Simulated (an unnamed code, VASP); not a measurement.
## AlN in VASP and in the unnamed code

```
Al N
1.0
     0.00000    2.03531    2.03531
     2.03531    0.00000    2.03531
     2.03531    2.03531    0.00000
Al N
1 1
Direct
  0.00000 0.00000 0.00000
  0.50000 0.50000 0.50000
```

Alike in both runs: functional PBE; k mesh 10 × 10 × 10; occupations gaussian, width 0.02 eV; no spin polarisation.

The unnamed code relaxed the structure, and its values are those at the end. VASP's run is a single point on that final structure, the one shown.

|  | VASP | unnamed code |
| --- | --- | --- |
| version | VASP 6.6.1 | unnamed code |
| potentials or method | VASP PAW PBE potentials, release 64 (Al, N) | scalar-relativistic, plane waves, PAW |
| plane-wave cutoff (eV) | 520 | 420 |
| valence electrons in the cell | 8 | 8 |

The unnamed code gave:

| Quantity | Value |
| --- | --- |
| gap on the k mesh at the Fermi level (eV) | 4.43 |
| least direct gap on the mesh (eV) | 5.38 |
| pressure (GPa) | 0.0 |

**Question.** What did VASP give for the same quantities?

**Answer.** gap on the k mesh at the Fermi level (eV): 4.41; least direct gap on the mesh (eV): 5.39; pressure (GPa): -0.3.

The functional is the same, so the differences come from potentials, cutoffs and numerics.

Time and hardware:

- unnamed code: 1.7 s of wall time on 1 thread of an Intel Xeon Platinum 8259CL (Skylake/Cascade Lake), started by `dft run input.yaml --threads 1 --pin off --max-ram 2560MiB --backend cpu --events-out ev --progress --plain --runs-dir out`.

Each run was timed once on a host shared with other jobs, which can slow it. The unnamed code's time covers its whole relaxation, of 2 steps. The unnamed code was a development build.
